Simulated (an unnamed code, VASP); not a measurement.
# SiRh2S4 in VASP and in the unnamed code

```
S Rh Si
1.0
     0.00000    3.51118    0.00000
     5.92622   -1.75559    0.00000
     2.87128    0.00000   -5.31918
S Rh Si
4 2 1
Direct
  0.11800 0.23600 0.54500
  0.88200 0.76400 0.45500
  0.63400 0.26800 0.01900
  0.36600 0.73200 0.98100
  0.73400 0.46800 0.28800
  0.26600 0.53200 0.71200
  0.00000 0.00000 0.00000
```

Alike in both runs: task single point; functional LDA; k mesh 7 × 7 × 4; occupations gaussian, width 0.0367 eV; no spin polarisation.

```csv
,VASP,unnamed code
version,VASP 6.6.1,unnamed code
potentials or method,"VASP PAW LDA potentials, release 64 (S, Rh_pv, Si), cutoff 500 eV",PAW plane waves
valence electrons in the cell,58,62
```

```csv
,VASP,unnamed code,unnamed code less VASP
pressure (GPa),-1.2,-1.3,-0.07
"traceless stress, the component that is largest in VASP (GPa)",0.89,0.89,+0.005
rms of the force components (eV/Å),0.245,0.254,+0.0089
```

LDA's correlation is that of Perdew and Zunger in VASP and of Perdew and Wang (1992) in the unnamed code. Atom by atom the forces differ by 0.010 eV/Å (rms over components). VASP's potentials hold 58 valence electrons a cell and the unnamed code's 62, so a difference there can come from the potentials and not from the codes.

Time and hardware:

- unnamed code: 102 s of wall time on 1 thread of an Intel Xeon Platinum 8259CL (Skylake/Cascade Lake), started by `dft run input.yaml --threads 1 --pin off --max-ram 2560MiB --backend cpu --events-out ev --progress --plain --runs-dir out`.

Each run was timed once on a shared host, so it is rough. A run may also have computed things that aren't shown. The unnamed code was a development build. These times show the scale of the cost.
